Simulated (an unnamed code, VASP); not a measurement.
**Hf3Zr2Ta3Ti5Mo3: VASP beside the unnamed code**

```xyz
16
Lattice="6.6156 0.0871 -0.0216 0.0863 6.6036 -0.0188 -0.0215 -0.0194 6.5647" Properties=species:S:1:pos:R:3 pbc="T T T"
Ti    3.5415    6.5991    6.3666
Ti    6.5289    6.5494    3.2645
Ti    3.5721    6.5599    3.3952
Ti    1.8177    5.0550    1.5551
Ti    1.7330    1.6365    4.9818
Zr    4.9451    1.6936    1.5885
Zr    6.6248    3.5003    3.2691
Mo    6.5084    0.0721    6.4761
Mo    3.3501    3.3380    6.5063
Mo    4.9860    5.0245    4.9163
Hf    6.6121    3.4469    6.5133
Hf    1.7045    1.5291    1.5899
Hf    1.7251    5.0974    4.9898
Ta    3.3020    3.3741    3.2975
Ta    4.8330    4.9815    1.5610
Ta    4.9503    1.7202    4.9292
```

Alike in both runs: task single point; functional PBEsol; k mesh 5 × 5 × 5; occupations gaussian, width 0.1 eV; no spin polarisation.

|  | VASP | unnamed code |
| --- | --- | --- |
| version | VASP 6.6.1 | unnamed code |
| potentials or method | VASP PAW PBE potentials, release 64 (Ti_sv, Zr_sv, Mo_sv, Hf_pv, Ta_pv) | scalar-relativistic, plane waves, PAW |
| plane-wave cutoff (eV) | 520 | 420 |
| valence electrons in the cell | 189 | 243 |

|  | VASP | unnamed code | unnamed code less VASP |
| --- | --- | --- | --- |
| gap on the k mesh at the Fermi level (eV) | none | none | - |
| pressure (GPa) | -0.2 | 0.0 | +0.14 |
| traceless stress, the component that is largest in VASP (GPa) | 0.26 | 0.25 | -0.009 |
| rms of the force components (eV/Å) | 0.035 | 0.035 | +0.0001 |

VASP's potentials were made for PBE, not for PBEsol. Atom by atom the forces differ by 0.010 eV/Å (rms over components). A gap of «none» marks a metal or a gap that the smearing closes. VASP's potentials hold 189 valence electrons a cell and the unnamed code's 243, so a difference there can come from the potentials and not from the codes.

Spin-orbit coupling is off throughout.

Run times:

|  | VASP | unnamed code |
| --- | --- | --- |
| wall time | not given | 172 s |
| run on | 2 cores (one MPI rank each) | 4 threads |
| processor | Intel Xeon 6975P-C (Granite Rapids) | Arm Neoverse V1 |
| launch command | `mpirun -np 2 vasp_std > vasp.out` | `dft run input.yaml --threads 4 --pin off --max-ram 9216MiB --backend cpu --events-out ev --progress --plain --runs-dir out` |

Each run was timed once on a host shared with other jobs, which can slow it. A time includes anything else that the run computed. The unnamed code was a development build. These times show the scale of the cost.
